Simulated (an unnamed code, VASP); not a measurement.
One calculation of K4BeCl3, two programs

Contents of INCAR:

```
  ALGO = Normal
  EDIFF = 1E-7
  EDIFFG = -0.04
  ENCUT = 600
  GGA = PE
  IBRION = 2
  ISIF = 3
  ISMEAR = 0
  LASPH = True
  LCHARG = False
  LREAL = False
  LWAVE = False
  NELM = 100
  NSW = 90
  PREC = Accurate
  SIGMA = 0.1
```

KPOINTS

```
k-points
0
Gamma
  4 4 4
```

POSCAR

```
K4BeCl3
1.0
   -3.3294614500      3.3294614500      3.3294614500
    3.3294614500     -3.3294614500      3.3294614500
    3.3294614500      3.3294614500     -3.3294614500
K Be Cl
4 1 3
Direct
    0.5000000000      0.5000000000      0.5000000000
    0.0000000000      0.0000000000      0.5000000000
    0.0000000000      0.5000000000      0.0000000000
    0.5000000000      0.0000000000      0.0000000000
    0.0000000000      0.0000000000      0.0000000000
    0.0000000000      0.5000000000      0.5000000000
    0.5000000000      0.0000000000      0.5000000000
    0.5000000000      0.5000000000      0.0000000000
```

Input for the unnamed code:

```yaml
crystal:
  lattice:
    - [-3.32946145, 3.32946145, 3.32946145]
    - [3.32946145, -3.32946145, 3.32946145]
    - [3.32946145, 3.32946145, -3.32946145]
  atoms:
    - { symbol: K, position: [0.5, 0.5, 0.5] }
    - { symbol: K, position: [0.0, 0.0, 0.5] }
    - { symbol: K, position: [0.0, 0.5, 0.0] }
    - { symbol: K, position: [0.5, 0.0, 0.0] }
    - { symbol: Be, position: [0.0, 0.0, 0.0] }
    - { symbol: Cl, position: [0.0, 0.5, 0.5] }
    - { symbol: Cl, position: [0.5, 0.0, 0.5] }
    - { symbol: Cl, position: [0.5, 0.5, 0.0] }
basis:
  ecutwfc: 420
kpoints:
  mp_grid: { grid: [4, 4, 4] }
hamiltonian:
  xc: pbe
scf:
  occupations: { method: gaussian, width: 0.1 }
  lower_state_search: "off"
output:
  forces: true
  stress: true
  eigenvalues: true
relax:
  adjacent_minimum: "off"
  f_tol: 0.04
  max_steps: 70
  cell: { stress_tol: 0.4 }
```

Alike in both runs: task relaxation of cell and atoms; functional PBE; k mesh 4 × 4 × 4; occupations gaussian, width 0.1 eV; no spin polarisation.

```csv
,VASP,unnamed code
version,VASP 6.6.1,unnamed code
potentials or method,"VASP PAW PBE potentials, release 64 (K_sv, Be, Cl)","scalar-relativistic, plane waves, PAW"
plane-wave cutoff (eV),600,420
valence electrons in the cell,59,59
```

The unnamed code gave:

```
gap on the k mesh at the Fermi level, each at its own relaxed structure (eV)  : none
relaxed volume (Å³/atom)                                                      : 29.50
relaxed length of the cell vector where the two differ most in proportion (Å) : 6.743
```

Which values does VASP return?

gap on the k mesh at the Fermi level, each at its own relaxed structure (eV): none; relaxed volume (Å³/atom): 30.24; relaxed length of the cell vector where the two differ most in proportion (Å): 6.798.

A gap of «none» marks a metal or a gap that the smearing closes.

Noted on VASP's run: the volume moved by over 15 %.

Time and hardware:

|  | unnamed code | VASP |
| --- | --- | --- |
| wall time | 18 s | not given |
| run on | 1 thread | 1 core |
| processor | Arm Neoverse V2 | Intel Xeon Platinum 8559C (Emerald Rapids) |
| launch command | `dft run input.yaml --threads 1 --pin off --max-ram 2048MiB --backend cpu --events-out ev --progress --plain --runs-dir out` | `mpirun -np 1 vasp_std > vasp.out` |

Each time is that of a single run on a shared host, so it is rough. The unnamed code's time covers its whole relaxation, of 6 steps. The unnamed code was a development build.
